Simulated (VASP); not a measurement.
Input of a VASP 6.6.1 run:

INCAR

```
SYSTEM = Lu3Pt2
PREC = Accurate
ENCUT = 520
EDIFF = 1E-6
ISMEAR = 0
SIGMA = 0.1
LREAL = .False.
LASPH = .True.
NELM = 60
ALGO = Normal
ISIF = 2
LWAVE = .False.
LCHARG = .False.
GGA = PE
NBANDS = 56
```

Contents of KPOINTS:

```
regular mesh
0
Gamma
  3 3 3
  0 0 0
```

Contents of POSCAR:

```
Lu3Pt2
1.0
    4.7402914021      2.7368085170      1.7347974320
   -4.7402914021      2.7368085170      1.7347974320
    0.0000000000     -5.4736170340      1.7347974320
Lu Pt
3 2
Direct
    0.0000000000      0.5000000000      0.0000000000
    0.0000000000      0.0000000000      0.5000000000
    0.5000000000      0.0000000000      0.0000000000
    0.7447054390      0.7447054390      0.7447054390
    0.2552945610      0.2552945610      0.2552945610
```

Potentials or basis: VASP PAW PBE potentials, release 64 (Lu, Pt).

Launch:

```console
$ cat potpaw_PBE.64/Lu/POTCAR potpaw_PBE.64/Pt/POTCAR > POTCAR
$ mpirun -np 1 vasp_std > vasp.out
```

(1) Predict the band gap on the k mesh.

(2) What does it give for the pressure?

Results:

(1) zero (an odd number of electrons rules out a gap without spin polarisation).

(2) 0.1 GPa.

Caveat: the k points lie up to 0.48 Å⁻¹ apart, too coarse for converged energies and pressures of a metal; spin-orbit coupling is left out, which moves the levels of the heavy elements.

The PBE single point behind this (5 atoms in its input) took 54 s (wall time) on one MPI rank of Intel Xeon Platinum 8488C (Sapphire Rapids). The host was shared, so the time is rough.
